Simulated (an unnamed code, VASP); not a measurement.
One calculation of SnSe2, two programs

```
Sn Se
1.0
     3.83519    0.00000    0.00000
    -1.91760    3.32137    0.00000
     0.00000    0.00000   30.06503
Sn Se
1 2
Direct
  0.00000 0.00000 0.29935
  0.33333 0.66667 0.35169
  0.66667 0.33333 0.24701
```

Alike in both runs: task single point; functional PBE; k mesh 12 × 12 × 1; occupations fermi-dirac, width 0.02 eV; no spin polarisation.

|  | VASP | unnamed code |
| --- | --- | --- |
| version | VASP 6.6.1 | unnamed code |
| potentials or method | VASP PAW PBE potentials, release 64 (Sn_d, Se) | plane waves, PAW |
| plane-wave cutoff (eV) | 520 | 420 |
| valence electrons in the cell | 26 | 46 |

```tsv
	VASP	unnamed code	unnamed code less VASP
gap on the k mesh at the Fermi level (eV)	0.85	0.85	+0.003
rms of the force components (eV/Å)	0.151	0.145	-0.0068
```

Atom by atom the forces differ by 0.007 eV/Å (rms over components). With one functional, cell and mesh, what is left measures potentials, basis and numerics. VASP's potentials hold 26 valence electrons a cell and the unnamed code's 46, so a difference there can come from the potentials and not from the codes. The unnamed code's warnings: xc potential rough in thin density.

Time and hardware:

|  | VASP | unnamed code |
| --- | --- | --- |
| wall time | not given | 11 s |
| run on | 1 core | 2 threads |
| processor | Intel Xeon 6975P-C (Granite Rapids) | AMD EPYC 7R13 (Zen 3) |
| launch command | `mpirun -np 1 vasp_std > vasp.out` | `dft run input.yaml --threads 2 --pin off --max-ram 29491MiB --backend cpu --events-out ev --progress --plain --runs-dir out` |

Each run was timed once on a host shared with other jobs, which can slow it. A run may also have computed things that aren't shown. The unnamed code was a development build.
